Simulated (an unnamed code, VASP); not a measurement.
## CdSe in VASP and in the unnamed code

```
Cd Se
1.0
     0.00000    3.00397    3.00397
     3.00397    0.00000    3.00397
     3.00397    3.00397    0.00000
Cd Se
1 1
Direct
  0.00000 0.00000 0.00000
  0.25000 0.25000 0.25000
```

Alike in both runs: task single point; functional HSE06; k mesh 6 × 6 × 6; no spin polarisation.

|  | VASP | unnamed code |
| --- | --- | --- |
| version | VASP 6.6.1 | unnamed code |
| potentials or method | VASP PAW PBE potentials, release 64 (Cd, Se) | scalar-relativistic, plane waves, PAW |
| plane-wave cutoff (eV) | 520 | 420 |
| occupations | gaussian, width 0.01 eV | fixed |
| valence electrons in the cell | 18 | 36 |

```csv
,VASP,unnamed code,unnamed code less VASP
gap on the k mesh at the Fermi level (eV),1.64,1.63,-0.008
least direct gap on the mesh (eV),1.64,1.63,-0.008
pressure (GPa),4.2,3.9,-0.23
```

VASP's potentials hold 18 valence electrons a cell and the unnamed code's 36, so a difference there can come from the potentials and not from the codes. The unnamed code's warnings: stress exchange threshold loose, stress scf threshold loose.

Time and hardware:

|  | VASP | unnamed code |
| --- | --- | --- |
| wall time | not given | 92 s |
| run on | 1 core | 2 threads |
| processor | Intel Xeon Platinum 8259CL (Skylake/Cascade Lake) | AMD EPYC 7R43 (Zen 3) |
| launch command | `mpirun -np 1 vasp_std > vasp.out` | `dft run input.yaml --threads 2 --pin off --max-ram 6144MiB --backend cpu --events-out ev --progress --plain --runs-dir out` |

Each time is that of a single run on a host shared with other jobs, which can slow it. A run may also have computed things that aren't shown. The unnamed code was a development build. These times show the scale of the cost.
